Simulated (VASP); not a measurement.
Input of a VASP 6.6.1 run:

The input INCAR:

```
PREC = Accurate
ENCUT = 520
EDIFF = 1E-6
ISMEAR = 0
SIGMA = 0.02
LREAL = Auto
LASPH = T
NELM = 100
ALGO = Normal
ISIF = 2
LWAVE = F
LCHARG = F
GGA = PE
IVDW = 12
NBANDS = 70
```

File KPOINTS:

```
Automatic mesh
0
Gamma
  2 2 1
```

POSCAR

```
H4C10N
1.0
    5.0487420000      0.0000000000      0.0000000000
    0.0000000000      5.0487420000      0.0000000000
    0.0000000000      0.0000000000     16.1647000000
H C N
8 20 2
Direct
    0.4277867635      0.0000000000      0.0618631957
    0.0722132365      0.0000000000      0.0618631957
    0.9277867635      0.0000000000      0.0618631957
    0.5722132365      0.0000000000      0.0618631957
    0.4277867635      0.5000000000      0.0618631957
    0.0722132365      0.5000000000      0.0618631957
    0.9277867635      0.5000000000      0.0618631957
    0.5722132365      0.5000000000      0.0618631957
    0.2500000990      0.0000000000      0.1011277661
    0.7500000990      0.0000000000      0.1011277661
    0.2500000990      0.5000000000      0.1011277661
    0.7500000990      0.5000000000      0.1011277661
    0.2500000990      0.2500000990      0.1563406682
    0.7500000990      0.2500000990      0.1563406682
    0.2500000990      0.7500000990      0.1563406682
    0.7500000990      0.7500000990      0.1563406682
    0.0000346621      0.2500042585      0.2057931171
    0.4999698935      0.2500026739      0.2057917561
    0.0000243625      0.7499905917      0.2176641076
    0.4999807873      0.7500042585      0.2176623136
    0.0000419907      0.0167108955      0.2695775981
    0.4999580093      0.0167425866      0.2695689991
    0.0000558555      0.4832552347      0.2695722160
    0.4999649418      0.4832756358      0.2695714118
    0.2500151523      0.1127391734      0.3119209141
    0.7499896014      0.1127332314      0.3118292328
    0.2499963357      0.3873176724      0.3119556193
    0.7500244615      0.3872352756      0.3118151280
    0.8184409106      0.6829588440      0.4991903964
    0.6402133442      0.8083080894      0.4946612681
```

Potentials or basis: VASP PAW PBE potentials, release 64 (H, C, N).

Run with:

```sh
$ cat potpaw_PBE.64/H/POTCAR potpaw_PBE.64/C/POTCAR potpaw_PBE.64/N/POTCAR > POTCAR
$ mpirun -np 1 vasp_std > vasp.out
```

Predict the dispersion energy per atom.

-0.107 eV.

What does it give for the band gap on the k mesh?

0.82 eV.

Forces in eV/Å, atoms in the order of the input:
```
H   -8.940 -0.059  0.091
H    8.940 -0.059  0.091
H   -8.940 -0.059  0.091
H    8.940 -0.059  0.091
H   -8.940  0.059  0.091
H    8.940  0.059  0.091
H   -8.940  0.059  0.091
H    8.940  0.059  0.091
C    0.000 -0.192  1.019
C    0.000 -0.191  1.019
C   -0.001  0.192  1.019
C    0.000  0.191  1.019
C    0.000  0.001 -3.654
C    0.000 -0.001 -3.651
C    0.000  0.000  1.200
C    0.000  0.000  1.202
C    0.000  0.000 -0.010
C    0.000  0.000 -0.010
C    0.000  0.000  0.009
C    0.000  0.000  0.009
C    0.001 -0.037 -0.003
C   -0.001 -0.036 -0.004
C    0.001  0.036 -0.003
C   -0.001  0.036 -0.004
C    0.000 -0.055  0.027
C    0.000 -0.054  0.029
C    0.000  0.053  0.029
C   -0.001  0.055  0.029
N    1.424 -0.999  0.117
N   -1.425  0.999 -0.115
```

Caveat: the k points lie up to 0.62 Å⁻¹ apart; the standard files for N, O and F lose accuracy on very short bonds; there is no dipole correction, which matters where the two faces differ.

Timing: the PBE+D3(BJ) single point behind this (30 atoms in its input) took 4.2 min (wall time) on one MPI rank of Intel Xeon Platinum 8488C (Sapphire Rapids). The host was shared with other jobs, which can slow a run.
